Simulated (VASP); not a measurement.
CuO: single point with PBE+U

Crystal: CuO.

```
Cu O
1.0
     3.17550    0.00000    0.00000
     0.00000    3.17550    0.00000
     0.00000    0.00000    4.64953
Cu O
2 2
Direct
  0.00000 0.00000 0.00000
  0.50000 0.50000 0.00000
  0.50000 0.00000 0.26700
  0.00000 0.50000 0.73300
```

```json
{"Program": "VASP 6.6.1", "Task": "single point", "Functional": "PBE", "Potentials or basis": "VASP PAW PBE potentials, release 64 (Cu_sv_GW, O)", "Cutoff": "820 eV", "k mesh": "8 × 8 × 6", "Occupations": "fermi-dirac, width 0.05 eV", "Spin": "no spin polarisation", "Hubbard terms": "Cu d U = 5.3 eV"}
```

```yaml
Pressure: 13.8 GPa
Largest_force: 0.960 eV/Å
Band_gap_on_the_k_mesh: zero (bands 25 and 26 overlap by 1.28 eV)
```

Forces on the atoms (eV/Å):
```
Cu   0.000  0.000  0.000
Cu   0.000  0.000  0.000
O    0.000  0.000 -0.960
O    0.000  0.000  0.960
```

Stress tensor (GPa, compression positive):
```
25.64  0.00  0.00
 0.00 25.64  0.00
 0.00  0.00 -9.86
```

Levels at points of the mesh, in eV from the Fermi level:
```
           k point  band 22  band 23  band 24  band 25  band 26  band 27  band 28  band 29
(0.00, 0.00, 0.00)    -1.12    -1.02    -0.14     0.53     0.53     1.69     6.96    11.73
(0.50, 0.00, 0.00)    -2.70    -0.33    -0.33     0.03     0.03     5.82     5.82    11.19
(0.50, 0.50, 0.00)    -1.95    -1.68    -1.68    -0.75    -0.75     6.12     6.12     9.86
(0.00, 0.00, 0.50)    -0.97    -0.97    -0.68     0.33     0.33     3.27     6.13    11.71
(0.50, 0.00, 0.50)    -2.81     0.07     0.07     0.08     0.08     5.69     5.69    10.20
(0.50, 0.50, 0.50)    -2.03    -1.95    -1.95    -0.59    -0.59     7.05     7.05     9.84
```

Eigenvalues of the final occupation matrices:
```
    site  spin  trace               eigenvalues
site 1 d     1   4.54  0.88 0.88 0.92 0.93 0.93
site 1 d     2   4.54  0.88 0.88 0.92 0.93 0.93
site 2 d     1   4.54  0.88 0.88 0.92 0.93 0.93
site 2 d     2   4.54  0.88 0.88 0.92 0.93 0.93
```

Run time: 4.7 min on 1 thread of Intel(R) Xeon(R) Platinum 8259CL CPU @ 2.50GHz (Skylake/Cascade Lake) (shared host), peak memory 0.32 GiB.

Caveat: the stress differs along the axes, from -10 to 26 GPa; U without spin polarisation on a metal has little footing.
